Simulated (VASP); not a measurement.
Runs of VASP 6.6.1 on NdMo. The structure is that of space group Pm-3m (No. 221), or close to it. The cells are those of the table. The cell was generated, and may not be a known phase.

```csv
potentials or basis,cell,k mesh,cutoff (eV),gap on the mesh (eV),pressure (GPa)
"VASP PAW PBE potentials, release 64 (Nd, Mo_sv)","a = 3.582 Å, 2 atoms",5 × 5 × 5,600,none,-10.5
"VASP PAW PBE potentials, release 64 (Nd_3, Mo_sv), 4f in core","a = 3.591 Å, 2 atoms",5 × 5 × 5,500,none,(a)
"VASP PAW PBE potentials, release 64 (Nd, Mo_sv)","a = 3.605, b = 3.605, c = 3.528 Å, 2 atoms",5 × 5 × 7,600,none,(b)
"VASP PAW PBE potentials, release 64 (Nd_3, Mo_sv), 4f in core","a = 3.605, b = 3.605, c = 3.528 Å, 2 atoms",5 × 5 × 7,500,none,0.0
"VASP PAW PBE potentials, release 64 (Nd, Mo_sv)","a = 3.591 Å, 2 atoms",5 × 5 × 5,600,none,-10.9
```

Alike in all rows: task single point; level PBE; no spin polarisation; smearing gaussian 0.2 eV.

Question: Estimate the missing entries.

Answer: (a) -0.4; (b) -10.4.

Caveats: spin-orbit coupling is left out, which moves the levels of the heavy elements; the cell stands under tension (at least some runs); semilocal functionals describe open f shells poorly, which spoils levels, moments and volumes (at least some runs); the highest band is partly filled, so the run has too few bands (at least some runs); the 4f electrons are frozen in the core, so they carry no moment and show no levels (at least some runs).

A k mesh can miss the band edges, and the runs leave out spin-orbit coupling on Mo, Nd.

A gap of «none» marks levels without a gap at the run's occupations.

The runs don't all hold the same shells in valence.

Cost: 5 timed runs behind this (PBE single point; inputs of 2 atoms) took 7.2 to 51 s of wall time each (median 30 s), on one MPI rank of various Intel Xeon processors. Launch command: `mpirun -np 1 vasp_std > vasp.out`. The hosts were shared with other jobs, which can slow a run.
